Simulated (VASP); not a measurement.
# CCl in VASP: single point with PBE+D3(BJ)

Aim: the single point of CCl with PBE+D3(BJ).

All numbers are computed with VASP 6.6.1; they aren't measurements. Logs are shortened: lines on timing, memory, paths and dates and some standing lists are left out, and cuts for length are marked.

## 1. The cell of the first run

The cell holds a slab with vacuum, 4 atoms: a = 2.837 Å, b = 2.837 Å, c = 32.000 Å, α = 90.00°, β = 90.00°, γ = 120.00°.

## 2. Single point, PBE+D3(BJ) (biaxial strain -0.020, then relaxed in part)

INCAR

```
SYSTEM = CCl
PREC = Accurate
ENCUT = 520
EDIFF = 1E-6
ISMEAR = 0
SIGMA = 0.02
LREAL = .False.
LASPH = .True.
NELM = 100
ALGO = Normal
ISIF = 2
LWAVE = .False.
LCHARG = .False.
LDIPOL = .True.
IDIPOL = 3
DIPOL = 0.5 0.5 0.500
GGA = PE
IVDW = 12
NBANDS = 19
```

KPOINTS

```
regular mesh
0
Gamma
  12 12 1
  0 0 0
```

POSCAR

```
CCl
1.0
    2.8370541504      0.0000000000      0.0000000000
   -1.4185270752      2.4569609662      0.0000000000
    0.0000000000      0.0000000000     32.0000000000
C Cl
2 2
Direct
    0.3333333333      0.6666666667      0.5077976955
    0.6666666667      0.3333333333      0.4922023045
    0.3333333333      0.6666666667      0.5625526356
    0.6666666667      0.3333333333      0.4374473644
```

Potentials or basis: VASP PAW PBE potentials, release 64 (C, Cl).

Started as:

```
> cat potpaw_PBE.64/C/POTCAR potpaw_PBE.64/Cl/POTCAR > POTCAR
> mpirun -np 1 vasp_std > vasp.out
```

OUTCAR:

```text
SYSTEM = CCl
   PREC = Accurate
   ENCUT = 520
   EDIFF = 1E-6
   ISMEAR = 0
   LREAL = .False.
   LASPH = .True.
   NELM = 100
   ISIF = 2
   GGA = PE
   IVDW = 12
 IVDW          = 12

 ion  position               nearest neighbor table
   1  0.333  0.667  0.508-   2 1.71   2 1.71   2 1.71   3 1.75
   2  0.667  0.333  0.492-   1 1.71   1 1.71   1 1.71   4 1.75
   3  0.333  0.667  0.563-   1 1.75
   4  0.667  0.333  0.437-   2 1.75

  LATTYP: Found a hexagonal cell.
 ALAT       =     2.8370541504
 C/A-ratio  =    11.2793053300

  Lattice vectors:

 A1 = (   2.8370541504,   0.0000000000,   0.0000000000)
 A2 = (  -1.4185270752,   2.4569609662,   0.0000000000)
 A3 = (   0.0000000000,   0.0000000000,  32.0000000000)

Analysis of symmetry for initial positions (statically):
=====================================================================
 Subroutine PRICEL returns:
 Original cell was already a primitive cell.

 Routine SETGRP: Setting up the symmetry group for a
 hexagonal supercell.

 Subroutine GETGRP returns: Found 12 space group operations
 (whereof 12 operations were pure point group operations)
 out of a pool of 24 trial point group operations.

The static configuration has the point symmetry D_3d.

Analysis of symmetry for dynamics (positions and initial velocities):
=====================================================================
 Subroutine PRICEL returns:
 Original cell was already a primitive cell.

 Routine SETGRP: Setting up the symmetry group for a
 hexagonal supercell.

 Subroutine GETGRP returns: Found 12 space group operations
 (whereof 12 operations were pure point group operations)
 out of a pool of 24 trial point group operations.

The dynamic configuration has the point symmetry D_3d.

 Subroutine INISYM returns: Found 12 space group operations
 (whereof 12 operations are pure point group operations),
 and found     1 'primitive' translations

----------------------------------------------------------------------------------------

                                     Primitive cell

  volume of cell :     223.0570

  direct lattice vectors                    reciprocal lattice vectors
     2.837054150  0.000000000  0.000000000     0.352478292  0.203503437  0.000000000
    -1.418527075  2.456960966  0.000000000     0.000000000  0.407006873  0.000000000
     0.000000000  0.000000000 32.000000000     0.000000000  0.000000000  0.031250000

  length of vectors
     2.837054150  2.837054150 32.000000000     0.407006873  0.407006873  0.031250000

  position of ions in fractional coordinates (direct lattice)
     0.333333333  0.666666667  0.507797696
     0.666666667  0.333333333  0.492202304
     0.333333333  0.666666667  0.562552636
     0.666666667  0.333333333  0.437447364

  ion indices of the primitive-cell ions
   primitive index   ion index
                 1           1
                 2           2
                 3           3
                 4           4

----------------------------------------------------------------------------------------

 KPOINTS: regular mesh

Automatic generation of k-mesh.
 Grid dimensions read from file:
 generate k-points for:   12   12    1

 Generating k-lattice:

  Cartesian coordinates                     Fractional coordinates (reciprocal lattice)
     0.029373191  0.016958620  0.000000000     0.083333333  0.000000000  0.000000000
     0.000000000  0.033917239  0.000000000     0.000000000  0.083333333  0.000000000
     0.000000000  0.000000000  0.031250000     0.000000000  0.000000000  1.000000000

  Length of vectors
     0.033917239  0.033917239  0.031250000

  Shift w.r.t. Gamma in fractional coordinates (k-lattice)
     0.000000000  0.000000000  0.000000000

 Subroutine IBZKPT returns following result:
 ===========================================

 Found     19 irreducible k-points:

 Following reciprocal coordinates:
            Coordinates               Weight
  0.000000  0.000000  0.000000      1.000000
  0.083333  0.000000  0.000000      6.000000
  0.166667  0.000000  0.000000      6.000000
  0.250000  0.000000  0.000000      6.000000
  0.333333  0.000000  0.000000      6.000000
  0.416667  0.000000  0.000000      6.000000
[... 11 lines left out ...]
  0.333333  0.250000  0.000000     12.000000
  0.333333  0.333333  0.000000      2.000000
   k-points           NKPTS =     19   k-points in BZ     NKDIM =     19   number of bands    NBANDS=     19
   number of dos      NEDOS =    301   number of ions     NIONS =      4
   total plane-waves  NPLWV = 138240
   dimension x,y,z NGX =    24 NGY =   24 NGZ =  240
   dimension x,y,z NGXF=    48 NGYF=   48 NGZF=  480
   ions per type =               2   2
   NGX,Y,Z   is equivalent  to a cutoff of  14.06, 14.06, 12.47 a.u.
   NGXF,Y,Z  is equivalent  to a cutoff of  28.13, 28.13, 24.94 a.u.
 SYSTEM =  CCl
   PREC   = accura    normal or accurate (medium, high low for compatibility)
   ISTART =      0    job   : 0-new  1-cont  2-samecut
   ICHARG =      2    charge: 1-file 2-atom 10-const
   ISPIN  =      1    spin polarized calculation?
   LNONCOLLINEAR =      F non collinear calculations
   LSORBIT =      F    spin-orbit coupling
   LASPH  =      T    aspherical Exc in radial PAW
   ENCUT  =  520.0 eV  38.22 Ry    6.18 a.u.   5.28  5.28 59.50*2*pi/ulx,y,z
   NELM   =    100;   NELMIN=  2; NELMDL= -5     # of ELM steps
   EDIFF  = 0.1E-05   stopping-criterion for ELM
   LREAL  =      F    real-space projection
   EDIFFG = 0.1E-04   stopping-criterion for IOM
   NSW    =      0    number of steps for IOM
   IBRION =     -1    ionic relax: 0-MD 1-quasi-New 2-CG
   NFREE  =      0    steps in history (QN), initial steepest desc. (CG)
   ISIF   =      2    stress and relaxation
   ISYM   =      2    0-nonsym 1-usesym 2-fastsym
   POTIM  = 0.5000    time-step for ionic-motion
   TEBEG  =    0.0;   TEEND  =   0.0 temperature during run
   PSTRESS=    0.0 pullay stress
   NELECT =      22.0000    total number of electrons
   NUPDOWN=      -1.0000    fix difference up-down
   EMIN   =  10.00;   EMAX   =-10.00  energy-range for DOS
   EFERMI =   0.00;   METHOD = LEGACY
   ISMEAR =     0;   SIGMA  =   0.02  broadening in eV -4-tet -1-fermi 0-gaus
   EFERMI_NEDOS =   21; number of points for ismear=-14 and -15
   IALGO  =     38    algorithm
   IMIX   =      4    mixing-type and parameters
     AMIX     =   0.40;   BMIX     =  1.00
     AMIX_MAG =   1.60;   BMIX_MAG =  1.00
  volume/ion in A,a.u.               =      55.76       376.32
  Fermi-wavevector in a.u.,A,eV,Ry     =   0.756387  1.429363  7.784173  0.572121
  Thomas-Fermi vector in A             =   1.854495
   LORBIT       =      0    0 simple, 1 ext, 2 COOP (PROOUT), +10 PAW based schemes
   GGA     = PE    functional components
   LHFCALC =     F    Hartree Fock is set to
   AEXX    =    0.0000 exact exchange contribution
   IVDW    =    12    specifies the selected vdW correction
   LEPSILON=     F    determine dielectric tensor
   LRPA    =     F    only Hartree local field effects (RPA)
 non-spin polarized calculation
 Gauss-broadening in eV      SIGMA  =   0.02
  energy-cutoff  :      520.00
  volume of cell :      223.06
 maximum number of plane-waves:      6044
 NGX is ok and might be reduce to    24
   NGX = 11   NGY = 11   NGZ =119

 number of electron      21.9999995 magnetization

 dipolmoment           0.000000      0.000000     -0.000000 electrons x Angstroem

 Free energy of the ion-electron system (eV)
  ---------------------------------------------------
  ext. energy  EPLUGINS =         0.00000000
  ---------------------------------------------------
  free energy    TOTEN  =       -19.11714848 eV

  energy without entropy =      -19.11714848  energy(sigma->0) =      -19.11714848

 E-fermi :  -1.0916     XC(G=0):  -2.6701

 val. band max:       -1.2055038976   @ k =   0.0000   0.0000   0.0000
 cond. band min:      -0.0459299703   @ k =   0.0000   0.0000   0.0000
 fundamental gap:      1.1595739273
 Fermi energy:        -1.0916015354

 k-point     1 :       0.0000    0.0000    0.0000
  band No.  band energies     occupation
      1     -21.8574      2.00000
      2     -20.1806      2.00000
      3     -16.7565      2.00000
      4     -11.2550      2.00000
      5      -7.4611      2.00000
      6      -5.7916      2.00000
[... 11 lines left out ...]
     18       2.5478      0.00000
     19       2.8464      0.00000

 k-point     2 :       0.0833    0.0000    0.0000
  band No.  band energies     occupation
      1     -21.7419      2.00000
      2     -20.0840      2.00000
      3     -16.6510      2.00000
      4     -11.1763      2.00000
      5      -7.4657      2.00000
      6      -6.4522      2.00000
[... 11 lines left out ...]
     18       2.8374      0.00000
     19       3.0275      0.00000

 k-point     3 :       0.1667    0.0000    0.0000
  band No.  band energies     occupation
      1     -21.4028      2.00000
      2     -19.8076      2.00000
      3     -16.3441      2.00000
      4     -10.9790      2.00000
      5      -7.9425      2.00000
      6      -7.4588      2.00000
[... 11 lines left out ...]
     18       3.5577      0.00000
     19       3.5939      0.00000

 k-point     4 :       0.2500    0.0000    0.0000
  band No.  band energies     occupation
      1     -20.8658      2.00000
      2     -19.3971      2.00000
      3     -15.8677      2.00000
      4     -10.9356      2.00000
      5      -9.2770      2.00000
      6      -7.7008      2.00000
[... 297 lines left out ...]
     18       6.7118      0.00000
     19       7.0264      0.00000

 k-point    18 :       0.3333    0.2500    0.0000
  band No.  band energies     occupation
      1     -18.8279      2.00000
      2     -18.4258      2.00000
      3     -13.9844      2.00000
      4     -13.1394      2.00000
      5     -10.5373      2.00000
      6      -8.6615      2.00000
[... 11 lines left out ...]
     18       7.7878      0.00000
     19       8.6543      0.00000

 k-point    19 :       0.3333    0.3333    0.0000
  band No.  band energies     occupation
      1     -18.5215      2.00000
      2     -18.5215      2.00000
      3     -13.4997      2.00000
      4     -13.4997      2.00000
      5     -10.9192      2.00000
      6      -8.4635      2.00000
[... 11 lines left out ...]
     18       8.0208      0.00000
     19       8.0208      0.00000

------------------------ aborting loop because EDIFF is reached ----------------------------------------

 vacuum level on the upper side and lower side of the slab       (xc-potential included)        -0.008        -0.008

 Edisp (eV)   -0.67352

 E8    (eV) :    -0.2277

  FORCE on cell =-STRESS in cart. coord.  units (eV):
  Direction    XX          YY          ZZ          XY          YZ          ZX
  --------------------------------------------------------------------------------------
  -------------------------------------------------------------------------------------
  Total       2.19726     2.19726    -0.43091     0.00000    -0.00000     0.00000
  in kB      15.78251    15.78251    -3.09516     0.00000    -0.00000     0.00000
  external pressure =        9.49 kB  Pullay stress =        0.00 kB

 VOLUME and BASIS-vectors are now :
 -----------------------------------------------------------------------------
  energy-cutoff  :      520.00
  volume of cell :      223.06
      direct lattice vectors                 reciprocal lattice vectors
     2.837054150  0.000000000  0.000000000     0.352478292  0.203503437  0.000000000
    -1.418527075  2.456960966  0.000000000     0.000000000  0.407006873  0.000000000
     0.000000000  0.000000000 32.000000000     0.000000000  0.000000000  0.031250000

 POSITION                                       TOTAL-FORCE (eV/Angst)
 -----------------------------------------------------------------------------------
     -0.00000      1.63797     16.24953         0.000000     -0.000000      0.103329
      1.41853      0.81899     15.75047        -0.000000      0.000000     -0.103329
     -0.00000      1.63797     18.00168        -0.000000     -0.000000     -0.112132
      1.41853      0.81899     13.99832         0.000000      0.000000      0.112132
 -----------------------------------------------------------------------------------
    total drift:                               -0.000000      0.000000      0.000000

  FREE ENERGIE OF THE ION-ELECTRON SYSTEM (eV)
  ---------------------------------------------------
  free  energy   TOTEN  =       -19.7906635867 eV

  energy  without entropy=      -19.7906635867  energy(sigma->0) =      -19.79066359

 vacuum level on the upper side and lower side of the slab         2.308         2.308
```

It took 97 s on 1 thread of Intel Xeon Platinum 8488C (Sapphire Rapids), shared host; peak memory 0.39 GiB.

Results:

```
Free energy                : -19.7907 eV
Largest force              : 0.112 eV/Å
Band gap on the k mesh     : 1.16 eV
Dispersion energy per atom : -0.168 eV
```

Forces in eV/Å, atoms in the order of the input:
```
C    0.000  0.000  0.103
C    0.000  0.000 -0.103
Cl   0.000  0.000 -0.112
Cl   0.000  0.000  0.112
```

Levels at points of the mesh, in eV from the valence-band top:
| k point | band 8 | band 9 | band 10 | band 11 | band 12 | band 13 | band 14 | band 15 |
| --- | --- | --- | --- | --- | --- | --- | --- | --- |
| (0.00, 0.00, 0.00) | -1.19 | -1.19 | 0.00 | 0.00 | 1.16 | 2.11 | 2.67 | 3.50 |
| (0.50, 0.00, 0.00) | -5.92 | -5.63 | -2.46 | -1.43 | 1.78 | 3.41 | 3.55 | 5.83 |

Caveat: the cell differs from its parent crystal (biaxial strain -0.020, then relaxed in part).
